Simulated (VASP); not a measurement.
# LiH3SO5 (Pna2_1) in VASP: notebook

The runs below take LiH3SO5 through single point, with PBE.

Program: VASP 6.6.1. These are calculated values, not measurements. Logs are shortened: lines on timing, memory, paths and dates and some standing lists are left out, and cuts for length are marked.

## 1. The cell of the first run

It takes space group Pna2_1 (No. 33, orthorhombic). Conventional cell: a = 8.778 Å, b = 9.130 Å, c = 5.280 Å, α = 90.00°, β = 90.00°, γ = 90.00°. Within 2.6 Å of Li (site symmetry 1) lie 4 O at 1.91 to 1.98 Å and 1 H at 2.58 Å. Within 1.4 Å of H (site symmetry 1) lie 1 O at 1.03 Å. H (site symmetry 1) has 1 O at 1.02 Å within 1.4 Å. Within 1.4 Å of H (site symmetry 1) lie 1 O at 1.04 Å. Within 2.0 Å of S (site symmetry 1) lie 4 O at 1.46 to 1.51 Å. Within 2.0 Å of O (site symmetry 1) lie 1 S at 1.46 Å and 1 Li at 1.91 Å. Within 2.0 Å of O (site symmetry 1) lie 1 S at 1.50 Å and 1 H at 1.53 Å and 1 Li at 1.98 Å. O (site symmetry 1) has 1 H at 1.49 Å and 1 S at 1.51 Å and 1 Li at 1.96 Å within 2.0 Å.

## 2. Single point, PBE

The input, INCAR:

```
SYSTEM = LiH3SO5
ALGO = Normal
EDIFF = 1E-6
ENCUT = 520
GGA = PE
ISIF = 2
ISMEAR = -1
LASPH = .True.
LCHARG = .False.
LREAL = Auto
LUSENCCL = .False.
LWAVE = .False.
NBANDS = 110
NELM = 100
PREC = Accurate
SIGMA = 0.02
```

The input, KPOINTS:

```
k-points
0
Gamma
  3 3 5
  0 0 0
```

The input, POSCAR:

```
LiH3SO5
1.0
    8.7785000000      0.0000000000      0.0000000000
    0.0000000000      9.1297000000      0.0000000000
    0.0000000000      0.0000000000      5.2799000000
Li H S O
4 12 4 20
Direct
    0.8319289693      0.9173628503      0.3246616057
    0.1680710307      0.0826371497      0.8246616057
    0.6680710307      0.4173628503      0.8246616057
    0.3319289693      0.5826371497      0.3246616057
    0.1120199983      0.6334321919      0.7199996359
    0.8879800017      0.3665678081      0.2199996359
    0.3879800017      0.1334321919      0.2199996359
    0.6120199983      0.8665678081      0.7199996359
    0.0256454561      0.7803341082      0.6058976008
    0.9743545439      0.2196658918      0.1058976008
    0.4743545439      0.2803341082      0.1058976008
    0.5256454561      0.7196658918      0.6058976008
    0.9216385461      0.6339966926      0.6825891159
    0.0783614539      0.3660033074      0.1825891159
    0.5783614539      0.1339966926      0.1825891159
    0.4216385461      0.8660033074      0.6825891159
    0.7833581647      0.0813489073      0.8509157125
    0.2166418353      0.9186510927      0.3509157125
    0.7166418353      0.5813489073      0.3509157125
    0.2833581647      0.4186510927      0.8509157125
    0.7186624911      0.2177210020      0.7523467536
    0.2813375089      0.7822789980      0.2523467536
    0.7813375089      0.7177210020      0.2523467536
    0.2186624911      0.2822789980      0.7523467536
    0.7566367824      0.9567078642      0.6710744135
    0.2433632176      0.0432921358      0.1710744135
    0.7433632176      0.4567078642      0.1710744135
    0.2566367824      0.5432921358      0.6710744135
    0.7100683722      0.0424591567      0.1017164863
    0.2899316278      0.9575408433      0.6017164863
    0.7899316278      0.5424591567      0.6017164863
    0.2100683722      0.4575408433      0.1017164863
    0.9507549001      0.0950174639      0.9000155243
    0.0492450999      0.9049825361      0.4000155243
    0.5492450999      0.5950174639      0.4000155243
    0.4507549001      0.4049825361      0.9000155243
    1.0154964646      0.6971173652      0.7349831516
   -0.0154964646      0.3028826348      0.2349831516
    0.4845035354      0.1971173652      0.2349831516
    0.5154964646      0.8028826348      0.7349831516
```

Potentials or basis: VASP PAW PBE potentials, release 64 (Li_sv, H, S, O).

Command:

```
> cat potpaw_PBE.64/Li_sv/POTCAR potpaw_PBE.64/H/POTCAR potpaw_PBE.64/S/POTCAR potpaw_PBE.64/O/POTCAR > POTCAR
> mpirun -np 1 vasp_std > vasp.out
```

OUTCAR:

```text
SYSTEM = LiH3SO5
   EDIFF = 1E-6
   ENCUT = 520
   GGA = PE
   ISIF = 2
   ISMEAR = -1
   LASPH = .True.
   LREAL = Auto
   NELM = 100
   PREC = Accurate

 ion  position               nearest neighbor table
   1  0.832  0.917  0.325-  23 1.91  34 1.95  29 1.96  25 1.98
   2  0.168  0.083  0.825-  24 1.91  33 1.95  30 1.96  26 1.98
   3  0.668  0.417  0.825-  21 1.91  36 1.95  31 1.96  27 1.98
   4  0.332  0.583  0.325-  22 1.91  35 1.95  32 1.96  28 1.98
   5  0.112  0.633  0.720-  37 1.03
   6  0.888  0.367  0.220-  38 1.03
   7  0.388  0.133  0.220-  39 1.03
   8  0.612  0.867  0.720-  40 1.03
   9  0.026  0.780  0.606-  37 1.02
  10  0.974  0.220  0.106-  38 1.02
  11  0.474  0.280  0.106-  39 1.02
  12  0.526  0.720  0.606-  40 1.02
  13  0.922  0.634  0.683-  37 1.04
  14  0.078  0.366  0.183-  38 1.04
  15  0.578  0.134  0.183-  39 1.04
  16  0.422  0.866  0.683-  40 1.04
  17  0.783  0.081  0.851-  21 1.46  33 1.50  25 1.50  29 1.51
  18  0.217  0.919  0.351-  22 1.46  34 1.50  26 1.50  30 1.51
  19  0.717  0.581  0.351-  23 1.46  35 1.50  27 1.50  31 1.51
  20  0.283  0.419  0.851-  24 1.46  36 1.50  28 1.50  32 1.51
  21  0.719  0.218  0.752-  17 1.46   3 1.91
  22  0.281  0.782  0.252-  18 1.46   4 1.91
  23  0.781  0.718  0.252-  19 1.46   1 1.91
  24  0.219  0.282  0.752-  20 1.46   2 1.91
  25  0.757  0.957  0.671-  17 1.50   1 1.98
  26  0.243  0.043  0.171-  18 1.50   2 1.98
[... 8 lines left out ...]
  35  0.549  0.595  0.400-  19 1.50   4 1.95
  36  0.451  0.405  0.900-  20 1.50   3 1.95
  37  0.015  0.697  0.735-   9 1.02   5 1.03  13 1.04
  38  0.985  0.303  0.235-  10 1.02   6 1.03  14 1.04
  39  0.485  0.197  0.235-  11 1.02   7 1.03  15 1.04
  40  0.515  0.803  0.735-  12 1.02   8 1.03  16 1.04

  LATTYP: Found a simple orthorhombic cell.
 ALAT       =     5.2799000000
 B/A-ratio  =     1.6626261861
 C/A-ratio  =     1.7291425974

  Lattice vectors:

 A1 = (   0.0000000000,   0.0000000000,   5.2799000000)
 A2 = (   8.7785000000,   0.0000000000,   0.0000000000)
 A3 = (   0.0000000000,   9.1297000000,   0.0000000000)

Analysis of symmetry for initial positions (statically):
=====================================================================
 Subroutine PRICEL returns:
 Original cell was already a primitive cell.

 Routine SETGRP: Setting up the symmetry group for a
 simple orthorhombic supercell.

 Subroutine GETGRP returns: Found  4 space group operations
 (whereof  1 operations were pure point group operations)
 out of a pool of  8 trial point group operations.

The static configuration has the point symmetry C_1 .
 The point group associated with its full space group is C_2v.

Analysis of symmetry for dynamics (positions and initial velocities):
=====================================================================
 Subroutine PRICEL returns:
 Original cell was already a primitive cell.

 Routine SETGRP: Setting up the symmetry group for a
 simple orthorhombic supercell.

 Subroutine GETGRP returns: Found  4 space group operations
 (whereof  1 operations were pure point group operations)
 out of a pool of  8 trial point group operations.

The dynamic configuration has the point symmetry C_1 .
 The point group associated with its full space group is C_2v.

 Subroutine INISYM returns: Found  4 space group operations
 (whereof  1 operations are pure point group operations),
 and found     1 'primitive' translations

----------------------------------------------------------------------------------------

                                     Primitive cell

  volume of cell :     423.1580

  direct lattice vectors                    reciprocal lattice vectors
     8.778500000  0.000000000  0.000000000     0.113914678  0.000000000  0.000000000
     0.000000000  9.129700000  0.000000000     0.000000000  0.109532624  0.000000000
     0.000000000  0.000000000  5.279900000     0.000000000  0.000000000  0.189397526

  length of vectors
     8.778500000  9.129700000  5.279900000     0.113914678  0.109532624  0.189397526

  position of ions in fractional coordinates (direct lattice)
     0.831928969  0.917362850  0.324661606
     0.168071031  0.082637150  0.824661606
     0.668071031  0.417362850  0.824661606
     0.331928969  0.582637150  0.324661606
     0.112019998  0.633432192  0.719999636
     0.887980002  0.366567808  0.219999636
[... 32 lines left out ...]
     0.484503535  0.197117365  0.234983152
     0.515496465  0.802882635  0.734983152

  ion indices of the primitive-cell ions
   primitive index   ion index
                 1           1
                 2           2
                 3           3
                 4           4
                 5           5
                 6           6
[... 32 lines left out ...]
                39          39
                40          40

----------------------------------------------------------------------------------------

 KPOINTS: k-points

Automatic generation of k-mesh.
[... 56 lines left out ...]
   NSW    =      0    number of steps for IOM
   IBRION =     -1    ionic relax: 0-MD 1-quasi-New 2-CG
   NFREE  =      0    steps in history (QN), initial steepest desc. (CG)
   ISIF   =      2    stress and relaxation
   ISYM   =      2    0-nonsym 1-usesym 2-fastsym
   POTIM  = 0.5000    time-step for ionic-motion
   TEBEG  =    0.0;   TEEND  =   0.0 temperature during run
   PSTRESS=    0.0 pullay stress
   NELECT =     168.0000    total number of electrons
   NUPDOWN=      -1.0000    fix difference up-down
   EMIN   =  10.00;   EMAX   =-10.00  energy-range for DOS
   EFERMI =   0.00;   METHOD = LEGACY
   ISMEAR =    -1;   SIGMA  =   0.02  broadening in eV -4-tet -1-fermi 0-gaus
   EFERMI_NEDOS =   21; number of points for ismear=-14 and -15
   IALGO  =     38    algorithm
   IMIX   =      4    mixing-type and parameters
     AMIX     =   0.40;   BMIX     =  1.00
     AMIX_MAG =   1.60;   BMIX_MAG =  1.00
  volume/ion in A,a.u.               =      10.58        71.39
  Fermi-wavevector in a.u.,A,eV,Ry     =   1.203216  2.273749 19.697559  1.447730
  Thomas-Fermi vector in A             =   2.338976
   LORBIT       =      0    0 simple, 1 ext, 2 COOP (PROOUT), +10 PAW based schemes
   GGA     = PE    functional components
   LHFCALC =     F    Hartree Fock is set to
   AEXX    =    0.0000 exact exchange contribution
   IVDW    =     0    specifies the selected vdW correction
   LEPSILON=     F    determine dielectric tensor
   LRPA    =     F    only Hartree local field effects (RPA)
 non-spin polarized calculation
  energy-cutoff  :      520.00
  volume of cell :      423.16
 maximum number of plane-waves:     11418
 NGX is ok and might be reduce to    70

 number of electron     167.9999958 magnetization

 Free energy of the ion-electron system (eV)
  ---------------------------------------------------
  ext. energy  EPLUGINS =         0.00000000
  ---------------------------------------------------
  free energy    TOTEN  =      -219.74736763 eV

  energy without entropy =     -219.74736763  energy(sigma->0) =     -219.74736763

 E-fermi :  -0.3043     XC(G=0):  -8.2768

 val. band max:       -0.8453404122   @ k =   0.0000   0.0000   0.0000
 cond. band min:       4.8488373966   @ k =   0.0000   0.0000   0.0000
 fundamental gap:      5.6941778089
 Fermi energy:        -0.3043249242

 k-point     1 :       0.0000    0.0000    0.0000
  band No.  band energies     occupation
      1     -43.2136      2.00000
      2     -43.2135      2.00000
      3     -43.2135      2.00000
      4     -43.2134      2.00000
      5     -23.5448      2.00000
      6     -23.4868      2.00000
[... 88 lines left out ...]
     95       8.0240      0.00000
     96       8.0458      0.00000

 k-point     2 :       0.3333    0.0000    0.0000
  band No.  band energies     occupation
      1     -43.2136      2.00000
      2     -43.2135      2.00000
      3     -43.2134      2.00000
      4     -43.2134      2.00000
      5     -23.5295      2.00000
      6     -23.4981      2.00000
[... 979 lines left out ...]
     95       7.9731      0.00000
     96       7.9947      0.00000

 k-point    12 :       0.3333    0.3333    0.4000
  band No.  band energies     occupation
      1     -43.2135      2.00000
      2     -43.2135      2.00000
      3     -43.2135      2.00000
      4     -43.2135      2.00000
      5     -23.5042      2.00000
      6     -23.4974      2.00000
[... 88 lines left out ...]
     95       7.9263      0.00000
     96       8.0361      0.00000
 [bands above 96 left out]

------------------------ aborting loop because EDIFF is reached ----------------------------------------

  FORCE on cell =-STRESS in cart. coord.  units (eV):
  Direction    XX          YY          ZZ          XY          YZ          ZX
  --------------------------------------------------------------------------------------
  -------------------------------------------------------------------------------------
  Total        1.8031055      1.6411904      0.8324216      0.0000000      0.0000000      0.0000000
  in kB        6.8269891      6.2139397      3.1517476      0.0000000      0.0000000      0.0000000
  external PRESSURE =       5.3975588 kB  Pullay stress =       0.0000000 kB

 VOLUME and BASIS-vectors are now :
 -----------------------------------------------------------------------------
  energy-cutoff  :      520.00
  volume of cell :      423.16
      direct lattice vectors                 reciprocal lattice vectors
     8.778500000  0.000000000  0.000000000     0.113914678  0.000000000  0.000000000
     0.000000000  9.129700000  0.000000000     0.000000000  0.109532624  0.000000000
     0.000000000  0.000000000  5.279900000     0.000000000  0.000000000  0.189397526

 POSITION                                       TOTAL-FORCE (eV/Angst)
 -----------------------------------------------------------------------------------
      7.30309      8.37525      1.71418        -0.000178     -0.013738      0.002122
      1.47541      0.75445      4.35413         0.000178      0.013738      0.002122
      5.86466      3.81040      4.35413         0.000178     -0.013738      0.002122
      2.91384      5.31930      1.71418        -0.000178      0.013738      0.002122
      0.98337      5.78305      3.80153         0.055452     -0.026459      0.026502
      7.79513      3.34665      1.16158        -0.055452      0.026459      0.026502
[... 32 lines left out ...]
      4.25321      1.79962      1.24069         0.004151      0.001887     -0.051060
      4.52529      7.33008      3.88064        -0.004151     -0.001887     -0.051060
 -----------------------------------------------------------------------------------
    total drift:                               -0.000000      0.000000     -0.028169

  FREE ENERGIE OF THE ION-ELECTRON SYSTEM (eV)
  ---------------------------------------------------
  free  energy   TOTEN  =      -219.7473676312 eV

  energy  without entropy=     -219.7473676312  energy(sigma->0) =     -219.74736763
```

It took 2.1 min on 1 × NVIDIA H100 80GB with 1 thread of AMD EPYC 7R13 (Zen 3), shared host; peak memory 1.7 GiB.

What came out:

```yaml
Free_energy: -219.7474 eV
Largest_force: 0.235 eV/Å
Band_gap_on_the_k_mesh: 5.69 eV
```

Forces in eV/Å, atoms in the order of the input:
```
Li   0.000 -0.014  0.002
Li   0.000  0.014  0.002
Li   0.000 -0.014  0.002
Li   0.000  0.014  0.002
H    0.055 -0.026  0.027
H   -0.055  0.026  0.027
H   -0.055 -0.026  0.027
H    0.055  0.026  0.027
H   -0.001  0.056  0.003
H    0.001 -0.056  0.003
H    0.001  0.056  0.003
H   -0.001 -0.056  0.003
H   -0.058 -0.025  0.022
H    0.058  0.025  0.022
H    0.058 -0.025  0.022
H   -0.058  0.025  0.022
S    0.001  0.037 -0.032
S   -0.001 -0.037 -0.032
S   -0.001  0.037 -0.032
S    0.001 -0.037 -0.032
O    0.096 -0.196  0.087
O   -0.096  0.196  0.087
O   -0.096 -0.196  0.087
O    0.096  0.196  0.087
O    0.027  0.144  0.114
O   -0.027 -0.144  0.114
O   -0.027  0.144  0.114
O    0.027 -0.144  0.114
O    0.055  0.040 -0.140
O   -0.055 -0.040 -0.140
O   -0.055  0.040 -0.140
O    0.055 -0.040 -0.140
O   -0.195 -0.012 -0.030
O    0.195  0.012 -0.030
O    0.195 -0.012 -0.030
O   -0.195  0.012 -0.030
O   -0.004  0.002 -0.051
O    0.004 -0.002 -0.051
O    0.004  0.002 -0.051
O   -0.004 -0.002 -0.051
```

Caveat: the cutoff is under 1.25 times the usual one of these potentials, so pressure, stress and relaxed cells hold a basis-set (Pulay) error.

## 3. Single point, PBE

The input, INCAR:

```
ALGO = Normal ; EDIFF = 1E-7
ENCUT = 520 ; GGA = PE
ISIF = 2 ; ISMEAR = -1
LASPH = True ; LCHARG = False
LREAL = Auto ; LUSENCCL = False
LWAVE = False ; NBANDS = 110
NELM = 100 ; PREC = Accurate
SIGMA = 0.02
```

The input, KPOINTS:

```
k-points
0
Gamma
  3 3 5
```

The input, POSCAR:

```
LiH3SO5
1.0
    8.7785000000      0.0000000000      0.0000000000
    0.0000000000      9.1297000000      0.0000000000
    0.0000000000      0.0000000000      5.2799000000
Li H S O
4 12 4 20
Direct
    0.8216000000      0.9135000000      0.2950000000
    0.1784000000      0.0865000000      0.7950000000
    0.6784000000      0.4135000000      0.7950000000
    0.3216000000      0.5865000000      0.2950000000
    0.0800000000      0.6680000000      0.8170000000
    0.9200000000      0.3320000000      0.3170000000
    0.4200000000      0.1680000000      0.3170000000
    0.5800000000      0.8320000000      0.8170000000
    0.0040000000      0.8040000000      0.7550000000
    0.9960000000      0.1960000000      0.2550000000
    0.4960000000      0.3040000000      0.2550000000
    0.5040000000      0.6960000000      0.7550000000
    0.9270000000      0.6620000000      0.7420000000
    0.0730000000      0.3380000000      0.2420000000
    0.5730000000      0.1620000000      0.2420000000
    0.4270000000      0.8380000000      0.7420000000
    0.7970000000      0.0835300000      0.7901000000
    0.2030000000      0.9164700000      0.2901000000
    0.7030000000      0.5835300000      0.2901000000
    0.2970000000      0.4164700000      0.7901000000
    0.7289000000      0.2185000000      0.6965000000
    0.2711000000      0.7815000000      0.1965000000
    0.7711000000      0.7185000000      0.1965000000
    0.2289000000      0.2815000000      0.6965000000
    0.7500000000      0.9623000000      0.6246000000
    0.2500000000      0.0377000000      0.1246000000
    0.7500000000      0.4623000000      0.1246000000
    0.2500000000      0.5377000000      0.6246000000
    0.7437000000      0.0546000000      0.0498000000
    0.2563000000      0.9454000000      0.5498000000
    0.7563000000      0.5546000000      0.5498000000
    0.2437000000      0.4454000000      0.0498000000
    0.9616000000      0.0973000000      0.7857000000
    0.0384000000      0.9027000000      0.2857000000
    0.5384000000      0.5973000000      0.2857000000
    0.4616000000      0.4027000000      0.7857000000
    0.9993000000      0.7154000000      0.7885000000
    0.0007000000      0.2846000000      0.2885000000
    0.5007000000      0.2154000000      0.2885000000
    0.4993000000      0.7846000000      0.7885000000
```

Potentials or basis: VASP PAW PBE potentials, release 64 (Li_sv, H, S, O).

Command:

```
> cat potpaw_PBE.64/Li_sv/POTCAR potpaw_PBE.64/H/POTCAR potpaw_PBE.64/S/POTCAR potpaw_PBE.64/O/POTCAR > POTCAR
> mpirun -np 1 vasp_std > vasp.out
```

Run time: 2.5 min. Hardware: 1 × NVIDIA H100 80GB with 1 thread of AMD EPYC 7R13 (Zen 3), shared host; peak memory 1.7 GiB.

The run converged. Its results:

```
Free energy            : -206.5556 eV
Largest force          : 12.673 eV/Å
Band gap on the k mesh : 4.64 eV
```

Forces in eV/Å, atoms in the order of the input:
```
Li    0.065  -0.187  -0.143
Li   -0.065   0.187  -0.143
Li   -0.065  -0.187  -0.143
Li    0.065   0.187  -0.143
H     9.747  -5.353   1.885
H    -9.747   5.353   1.885
H    -9.747  -5.353   1.885
H     9.747   5.353   1.885
H     0.413  12.347  -2.826
H    -0.413 -12.347  -2.826
H    -0.413  12.347  -2.826
H     0.413 -12.347  -2.826
H    -9.703  -6.462  -3.839
H     9.703   6.462  -3.839
H     9.703  -6.462  -3.839
H    -9.703   6.462  -3.839
S    -0.134   0.705  -0.333
S     0.134  -0.705  -0.333
S     0.134   0.705  -0.333
S    -0.134  -0.705  -0.333
O    -0.542   1.177  -0.498
O     0.542  -1.177  -0.498
O     0.542   1.177  -0.498
O    -0.542  -1.177  -0.498
O    -0.690  -1.589  -0.507
O     0.690   1.589  -0.507
O     0.690  -1.589  -0.507
O    -0.690   1.589  -0.507
O    -0.709  -0.211   1.658
O     0.709   0.211   1.658
O     0.709  -0.211   1.658
O    -0.709   0.211   1.658
O     1.688  -0.221   0.252
O    -1.688   0.221   0.252
O    -1.688  -0.221   0.252
O     1.688   0.221   0.252
O    -0.483  -0.642   4.351
O     0.483   0.642   4.351
O     0.483  -0.642   4.351
O    -0.483   0.642   4.351
```

Levels at points of the mesh, in eV from the valence-band top:
```tsv
k point	band 80	band 81	band 82	band 83	band 84	band 85	band 86	band 87	band 88	band 89
(0.00, 0.00, 0.00)	-0.34	-0.23	-0.21	-0.08	0.00	4.64	6.30	6.69	7.06	7.11
```

Caveat: the cutoff is under 1.25 times the usual one of these potentials, so pressure, stress and relaxed cells hold a basis-set (Pulay) error; forces of over 1 eV/Å act on the atoms, so gaps and moduli don't describe the material at rest. A k mesh can miss the band edges.
